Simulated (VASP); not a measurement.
# CaSe (F-43m) in VASP: single point with PBE+U

Aim: the single point of CaSe with PBE+U.

All numbers are computed with VASP 6.6.1; they aren't measurements. Logs are shortened: lines on timing, memory, paths and dates and some standing lists are left out, and cuts for length are marked.

## Step 1: The cell of the first run

Symmetry: F-43m, No. 216, cubic system. The conventional cell has a = 6.600 Å, b = 6.600 Å, c = 6.600 Å, α = 90.00°, β = 90.00°, γ = 90.00°. Ca (site symmetry -43m) has 4 Se at 2.86 Å within 3.8 Å. Within 3.8 Å of Se (site symmetry -43m) lie 4 Ca at 2.86 Å.

## Step 2: Single point, PBE+U

File INCAR:

```
SYSTEM = CaSe
PREC = Accurate
ENCUT = 500
EDIFF = 1E-6
ISMEAR = 0
SIGMA = 0.1
LREAL = .FALSE.
LASPH = .TRUE.
NELM = 200
ALGO = Normal
ISIF = 2
LWAVE = .FALSE.
LCHARG = .FALSE.
LDAU = .TRUE.
LDAUTYPE = 2
LDAUL = -1 1
LDAUU = 0 5.2
LDAUJ = 0 0
LDAUPRINT = 1
GGA = PE
NBANDS = 15
GGA_COMPAT = .FALSE.
```

File KPOINTS:

```
Automatic mesh
0
Gamma
  1 1 1
  0 0 0.5
```

File POSCAR:

```
CaSe
1.0
    0.0000000000      3.3000000000      3.3000000000
    3.3000000000      0.0000000000      3.3000000000
    3.3000000000      3.3000000000      0.0000000000
Ca Se
1 1
Direct
    0.0000000000      0.0000000000      0.0000000000
    0.7500000000      0.7500000000      0.7500000000
```

Potentials or basis: VASP PAW PBE potentials, release 64 (Ca_sv, Se).

Started as:

```console
$ cat potpaw_PBE.64/Ca_sv/POTCAR potpaw_PBE.64/Se/POTCAR > POTCAR
$ mpirun -np 1 vasp_std > vasp.out
```

OUTCAR:

```text
SYSTEM = CaSe
   PREC = Accurate
   ENCUT = 500
   EDIFF = 1E-6
   ISMEAR = 0
   LREAL = .FALSE.
   LASPH = .TRUE.
   NELM = 200
   ISIF = 2
   GGA = PE

 ion  position               nearest neighbor table
   1  0.000  0.000  0.000-   2 2.86   2 2.86   2 2.86   2 2.86
   2  0.750  0.750  0.750-   1 2.86   1 2.86   1 2.86   1 2.86

  LATTYP: Found a face centered cubic cell.
 ALAT       =     6.6000000000

  Lattice vectors:

 A1 = (   0.0000000000,   3.3000000000,   3.3000000000)
 A2 = (   3.3000000000,   0.0000000000,   3.3000000000)
 A3 = (   3.3000000000,   3.3000000000,   0.0000000000)

Analysis of symmetry for initial positions (statically):
=====================================================================
 Subroutine PRICEL returns:
 Original cell was already a primitive cell.

 Routine SETGRP: Setting up the symmetry group for a
 face centered cubic supercell.

 Subroutine GETGRP returns: Found 24 space group operations
 (whereof 24 operations were pure point group operations)
 out of a pool of 48 trial point group operations.

The static configuration has the point symmetry T_d .

Analysis of symmetry for dynamics (positions and initial velocities):
=====================================================================
 Subroutine PRICEL returns:
 Original cell was already a primitive cell.

 Routine SETGRP: Setting up the symmetry group for a
 face centered cubic supercell.

 Subroutine GETGRP returns: Found 24 space group operations
 (whereof 24 operations were pure point group operations)
 out of a pool of 48 trial point group operations.

The dynamic configuration has the point symmetry T_d .

 Subroutine INISYM returns: Found 24 space group operations
 (whereof 24 operations are pure point group operations),
 and found     1 'primitive' translations

----------------------------------------------------------------------------------------

                                     Primitive cell

  volume of cell :      71.8740

  direct lattice vectors                    reciprocal lattice vectors
     0.000000000  3.300000000  3.300000000    -0.151515152  0.151515152  0.151515152
     3.300000000  0.000000000  3.300000000     0.151515152 -0.151515152  0.151515152
     3.300000000  3.300000000  0.000000000     0.151515152  0.151515152 -0.151515152

  length of vectors
     4.666904756  4.666904756  4.666904756     0.262431941  0.262431941  0.262431941

  position of ions in fractional coordinates (direct lattice)
     0.000000000  0.000000000  0.000000000
     0.750000000  0.750000000  0.750000000

  ion indices of the primitive-cell ions
   primitive index   ion index
                 1           1
                 2           2

----------------------------------------------------------------------------------------

 KPOINTS: Automatic mesh

Automatic generation of k-mesh.
 Grid dimensions read from file:
 generate k-points for:    1    1    1

 Generating k-lattice:

  Cartesian coordinates                     Fractional coordinates (reciprocal lattice)
    -0.151515152  0.151515152  0.151515152     1.000000000  0.000000000  0.000000000
     0.151515152 -0.151515152  0.151515152     0.000000000  1.000000000  0.000000000
     0.151515152  0.151515152 -0.151515152     0.000000000  0.000000000  1.000000000

  Length of vectors
     0.262431941  0.262431941  0.262431941

  Shift w.r.t. Gamma in fractional coordinates (k-lattice)
     0.000000000  0.000000000  0.500000000

 Subroutine IBZKPT returns following result:
 ===========================================

 Found      1 irreducible k-points:

 Following reciprocal coordinates:
            Coordinates               Weight
  0.000000  0.000000  0.500000      4.000000
   k-points           NKPTS =      1   k-points in BZ     NKDIM =      1   number of bands    NBANDS=     15
   number of dos      NEDOS =    301   number of ions     NIONS =      2
   total plane-waves  NPLWV =  46656
   dimension x,y,z NGX =    36 NGY =   36 NGZ =   36
   dimension x,y,z NGXF=    72 NGYF=   72 NGZF=   72
   ions per type =               1   1
   NGX,Y,Z   is equivalent  to a cutoff of  12.82, 12.82, 12.82 a.u.
   NGXF,Y,Z  is equivalent  to a cutoff of  25.65, 25.65, 25.65 a.u.
 SYSTEM =  CaSe
   PREC   = accura    normal or accurate (medium, high low for compatibility)
   ISTART =      0    job   : 0-new  1-cont  2-samecut
   ICHARG =      2    charge: 1-file 2-atom 10-const
   ISPIN  =      1    spin polarized calculation?
   LNONCOLLINEAR =      F non collinear calculations
   LSORBIT =      F    spin-orbit coupling
   LASPH  =      T    aspherical Exc in radial PAW
   ENCUT  =  500.0 eV  36.75 Ry    6.06 a.u.   8.51  8.51  8.51*2*pi/ulx,y,z
   NELM   =    200;   NELMIN=  2; NELMDL= -5     # of ELM steps
   EDIFF  = 0.1E-05   stopping-criterion for ELM
   LREAL  =      F    real-space projection
   EDIFFG = 0.1E-04   stopping-criterion for IOM
   NSW    =      0    number of steps for IOM
   IBRION =     -1    ionic relax: 0-MD 1-quasi-New 2-CG
   NFREE  =      0    steps in history (QN), initial steepest desc. (CG)
   ISIF   =      2    stress and relaxation
   ISYM   =      2    0-nonsym 1-usesym 2-fastsym
   POTIM  = 0.5000    time-step for ionic-motion
   TEBEG  =    0.0;   TEEND  =   0.0 temperature during run
   PSTRESS=    0.0 pullay stress
   NELECT =      16.0000    total number of electrons
   NUPDOWN=      -1.0000    fix difference up-down
   EMIN   =  10.00;   EMAX   =-10.00  energy-range for DOS
   EFERMI =   0.00;   METHOD = LEGACY
   ISMEAR =     0;   SIGMA  =   0.10  broadening in eV -4-tet -1-fermi 0-gaus
   EFERMI_NEDOS =   21; number of points for ismear=-14 and -15
   IALGO  =     38    algorithm
   IMIX   =      4    mixing-type and parameters
     AMIX     =   0.40;   BMIX     =  1.00
     AMIX_MAG =   1.60;   BMIX_MAG =  1.00
  volume/ion in A,a.u.               =      35.94       242.51
  Fermi-wavevector in a.u.,A,eV,Ry     =   0.992181  1.874950 13.393889  0.984423
  Thomas-Fermi vector in A             =   2.123975
   LORBIT       =      0    0 simple, 1 ext, 2 COOP (PROOUT), +10 PAW based schemes
 LDA+U is selected, type is set to LDAUTYPE =  2
   angular momentum for each species LDAUL =    -1    1
   U (eV)           for each species LDAUU =   0.0  5.2
   J (eV)           for each species LDAUJ =   0.0  0.0
   GGA     = PE    functional components
   LHFCALC =     F    Hartree Fock is set to
   AEXX    =    0.0000 exact exchange contribution
   IVDW    =     0    specifies the selected vdW correction
   LEPSILON=     F    determine dielectric tensor
   LRPA    =     F    only Hartree local field effects (RPA)
 non-spin polarized calculation
 Gauss-broadening in eV      SIGMA  =   0.10
  energy-cutoff  :      500.00
  volume of cell :       71.87
 maximum number of plane-waves:      1850
 NGX is ok and might be reduce to    36

 number of electron      16.0000001 magnetization

 Free energy of the ion-electron system (eV)
  ---------------------------------------------------
  ext. energy  EPLUGINS =         0.00000000
  ---------------------------------------------------
  free energy    TOTEN  =        -5.15159425 eV

  energy without entropy =       -5.15159425  energy(sigma->0) =       -5.15159425

 E-fermi :   0.3386     XC(G=0):  -7.5568

 val. band max:       -0.2530929064   @ k =   0.0000   0.0000   0.5000
 cond. band min:       4.7275520311   @ k =   0.0000   0.0000   0.5000
 fundamental gap:      4.9806449375
 Fermi energy:         0.3386374133

 k-point     1 :       0.0000    0.0000    0.5000
  band No.  band energies     occupation
      1     -39.3333      2.00000
      2     -20.4002      2.00000
      3     -20.3628      2.00000
      4     -20.3628      2.00000
      5     -10.5567      2.00000
      6      -1.4725      2.00000
      7      -0.2531      2.00000
      8      -0.2531      2.00000
      9       4.7276      0.00000
     10       5.1693      0.00000
     11       5.1693      0.00000
     12       5.4156      0.00000
     13       6.0248      0.00000
     14       6.0248      0.00000
     15       8.4510      0.00000

------------------------ aborting loop because EDIFF is reached ----------------------------------------

  FORCE on cell =-STRESS in cart. coord.  units (eV):
  Direction    XX          YY          ZZ          XY          YZ          ZX
  --------------------------------------------------------------------------------------
  -------------------------------------------------------------------------------------
  Total        0.0453843      0.0453843      0.0453843      0.0000000      0.0000000     -0.0000000
  in kB        1.0116838      1.0116838      1.0116838      0.0000000      0.0000000     -0.0000000
  external PRESSURE =       1.0116838 kB  Pullay stress =       0.0000000 kB

 VOLUME and BASIS-vectors are now :
 -----------------------------------------------------------------------------
  energy-cutoff  :      500.00
  volume of cell :       71.87
      direct lattice vectors                 reciprocal lattice vectors
     0.000000000  3.300000000  3.300000000    -0.151515152  0.151515152  0.151515152
     3.300000000  0.000000000  3.300000000     0.151515152 -0.151515152  0.151515152
     3.300000000  3.300000000  0.000000000     0.151515152  0.151515152 -0.151515152

 POSITION                                       TOTAL-FORCE (eV/Angst)
 -----------------------------------------------------------------------------------
      0.00000      0.00000      0.00000         0.000000      0.000000      0.000000
      4.95000      4.95000      4.95000        -0.000000     -0.000000     -0.000000
 -----------------------------------------------------------------------------------
    total drift:                               -0.000000     -0.000000     -0.000000

  FREE ENERGIE OF THE ION-ELECTRON SYSTEM (eV)
  ---------------------------------------------------
  free  energy   TOTEN  =        -5.1515942541 eV

  energy  without entropy=       -5.1515942541  energy(sigma->0) =       -5.15159425
```

It took 7 s on 1 thread of Intel Xeon 8259CL, shared host; peak memory 0.2 GiB.

What came out:

```
Free energy : -5.1516 eV
Pressure    : 0.1 GPa
```

Caveat: the k points lie up to 1.65 Å⁻¹ apart, too coarse for converged energies, forces and pressures.
